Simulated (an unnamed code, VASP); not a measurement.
## One calculation of TiC, two programs

```
CELL_PARAMETERS angstrom
0.00000 -2.14669 -2.14669
0.00000 2.14669 -2.14669
4.29337 0.00000 0.00000
ATOMIC_POSITIONS crystal
Ti 0.54367 0.45633 0.50000
Ti 0.95633 0.04367 0.00000
C 0.48932 0.51068 0.00000
C 0.01068 0.98932 0.50000
```

Change from the starting cell: mode 4 (296.5 1/cm) frozen in, largest displacement +0.188 Å.

Alike in both runs: task single point; functional PBEsol; k mesh 20 × 20 × 14; occupations gaussian, width 0.15 eV; no spin polarisation.

|  | VASP | unnamed code |
| --- | --- | --- |
| version | VASP 6.6.1 | unnamed code |
| potentials or method | VASP PAW PBE potentials, release 64 (Ti_sv, C) | scalar-relativistic, plane waves, PAW |
| plane-wave cutoff (eV) | 520 | 420 |
| valence electrons in the cell | 32 | 32 |

```csv
,VASP,unnamed code,unnamed code less VASP
gap on the k mesh at the Fermi level (eV),none,none,-
pressure (GPa),5.0,4.8,-0.23
"traceless stress, the component that is largest in VASP (GPa)",-7.19,-7.18,+0.009
rms of the force components (eV/Å),1.258,1.257,-0.0004
```

VASP's potentials were made for PBE, not for PBEsol. Atom by atom the forces differ by 0.005 eV/Å (rms over components). A gap of «none» marks a metal or a gap that the smearing closes.

Cost of the runs:

|  | VASP | unnamed code |
| --- | --- | --- |
| wall time | not given | 17 s |
| run on | 1 core | 2 threads |
| processor | virtual AMD Turin | Arm Neoverse V2 |
| launch command | `mpirun -np 1 vasp_std > vasp.out` | `dft run input.yaml --threads 2 --pin off --max-ram 5120MiB --backend cpu --events-out ev --progress --plain --runs-dir out` |

Each time is that of a single run on a host shared with other jobs, which can slow it. A run may also have computed things that aren't shown. The unnamed code was a development build.
